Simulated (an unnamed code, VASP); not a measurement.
## HPt6: VASP beside the unnamed code

INCAR

```
PREC = Accurate
ENCUT = 520
EDIFF = 1E-7
ISMEAR = 0
SIGMA = 0.1
LREAL = F
LASPH = T
NELM = 100
ALGO = Normal
ISIF = 2
LWAVE = F
LCHARG = F
LDIPOL = T
IDIPOL = 3
DIPOL = 0.5 0.5 0.304
GGA = PE
NBANDS = 74
```

File KPOINTS:

```
Automatic mesh
0
Gamma
  6 6 1
```

File POSCAR:

```
HPt6
1.0
    5.6145835605      0.0000000000      0.0000000000
   -2.8072917802      4.8623719950      0.0000000000
    0.0000000000      0.0000000000     22.6197373747
Pt H
12 2
Direct
    0.3333333333      0.1666666667      0.1768367127
    0.3333333333      0.6666666667      0.1768367127
    0.8333333333      0.1666666667      0.1768367127
    0.8333333333      0.6666666667      0.1768367127
    0.1666666667      0.3333333333      0.2789580515
    0.1666666667      0.8333333333      0.2789580515
    0.6666666667      0.3333333333      0.2789580515
    0.6666666667      0.8333333333      0.2789580515
    0.0000000000      0.0000000000      0.3810715055
    0.0000000000      0.5000000000      0.3810715055
    0.5000000000      0.0000000000      0.3810715055
    0.5000000000      0.5000000000      0.3810715055
    0.2165800971      0.4331601942      0.4575533837
    0.2834199029      0.5668398058      0.4575533837
```

Input for the unnamed code:

```yaml
crystal:
  lattice:
    - [5.6145835605, 0.0, 0.0]
    - [-2.8072917802, 4.862371995, 0.0]
    - [0.0, 0.0, 22.6197373747]
  atoms:
    - { symbol: Pt, position: [0.3333333333, 0.1666666667, 0.1768367127] }
    - { symbol: Pt, position: [0.3333333333, 0.6666666667, 0.1768367127] }
    - { symbol: Pt, position: [0.8333333333, 0.1666666667, 0.1768367127] }
    - { symbol: Pt, position: [0.8333333333, 0.6666666667, 0.1768367127] }
    - { symbol: Pt, position: [0.1666666667, 0.3333333333, 0.2789580515] }
    - { symbol: Pt, position: [0.1666666667, 0.8333333333, 0.2789580515] }
    - { symbol: Pt, position: [0.6666666667, 0.3333333333, 0.2789580515] }
    - { symbol: Pt, position: [0.6666666667, 0.8333333333, 0.2789580515] }
    - { symbol: Pt, position: [0.0, 0.0, 0.3810715055] }
    - { symbol: Pt, position: [0.0, 0.5, 0.3810715055] }
    - { symbol: Pt, position: [0.5, 0.0, 0.3810715055] }
    - { symbol: Pt, position: [0.5, 0.5, 0.3810715055] }
    - { symbol: H, position: [0.2165800971, 0.4331601942, 0.4575533837] }
    - { symbol: H, position: [0.2834199029, 0.5668398058, 0.4575533837] }
basis:
  ecutwfc: 420
kpoints:
  mp_grid: { grid: [6, 6, 1] }
hamiltonian:
  xc: pbe
scf:
  occupations: { method: gaussian, width: 0.1 }
output:
  forces: true
  eigenvalues: true
efield:
  axis: 3
  dipole_correction: true
  ramp_width: 0.04
```

Alike in both runs: task single point; functional PBE; k mesh 6 × 6 × 1; occupations gaussian, width 0.1 eV; no spin polarisation.

```csv
,VASP,unnamed code
version,VASP 6.6.1,unnamed code
potentials or method,"VASP PAW PBE potentials, release 64 (Pt, H)","scalar-relativistic, plane waves, PAW"
plane-wave cutoff (eV),520,420
valence electrons in the cell,122,218
```

VASP gave:

| Item | Value |
| --- | --- |
| gap on the k mesh at the Fermi level (eV) | none |
| rms of the force components (eV/Å) | 1.374 |

Q: What did the unnamed code give for the same quantities?

A: gap on the k mesh at the Fermi level (eV): none; rms of the force components (eV/Å): 1.367.

Atom by atom the forces differ by 0.011 eV/Å (rms over components). A gap of «none» marks a metal or a gap that the smearing closes. VASP's potentials hold 122 valence electrons a cell and the unnamed code's 218, so a difference there can come from the potentials and not from the codes.

Spin-orbit coupling is off throughout.

Run times:

- unnamed code: 26 s of wall time on 4 threads of an Arm Neoverse V1, started by `dft run input.yaml --threads 4 --pin off --max-ram 12288MiB --backend cpu --events-out ev --progress --plain --runs-dir out`.

Each time is that of a single run on a shared host, so it is rough. A time includes anything else that the run computed. The unnamed code was a development build.
